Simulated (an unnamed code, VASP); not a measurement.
NbCd3: VASP beside the unnamed code

```xyz
4
Lattice="4.1276 0.0298 0.0152 0.0298 4.2166 0.0826 0.0152 0.0826 4.2026" Properties=species:S:1:pos:R:3 pbc="T T T"
Nb   -0.0561    0.1682   -0.0645
Cd    0.1154    2.3172    2.1594
Cd    1.9180    0.0984    2.0185
Cd    2.2271    2.2774   -0.1702
```

Change from the starting cell: all atoms moved at random (sigma 0.1 Å), cell strained at random (1 %).

Alike in both runs: task single point; functional PBE; k mesh 8 × 8 × 8; occupations gaussian, width 0.1 eV; no spin polarisation.

|  | VASP | unnamed code |
| --- | --- | --- |
| version | VASP 6.6.1 | unnamed code |
| potentials or method | VASP PAW PBE potentials, release 64 (Nb_sv, Cd), cutoff 520 eV | scalar-relativistic, plane waves, PAW |
| valence electrons in the cell | 49 | 73 |

|  | VASP | unnamed code | unnamed code less VASP |
| --- | --- | --- | --- |
| gap on the k mesh at the Fermi level (eV) | none | none | - |
| pressure (GPa) | 13.8 | 13.1 | -0.69 |
| traceless stress, the component that is largest in VASP (GPa) | -3.94 | -3.87 | +0.075 |
| rms of the force components (eV/Å) | 0.795 | 0.774 | -0.0211 |

Atom by atom the forces differ by 0.022 eV/Å (rms over components). A gap of «none» marks a metal or a gap that the smearing closes. With one functional, cell and mesh, what is left measures potentials, basis and numerics. VASP's potentials hold 49 valence electrons a cell and the unnamed code's 73, so a difference there can come from the potentials and not from the codes.
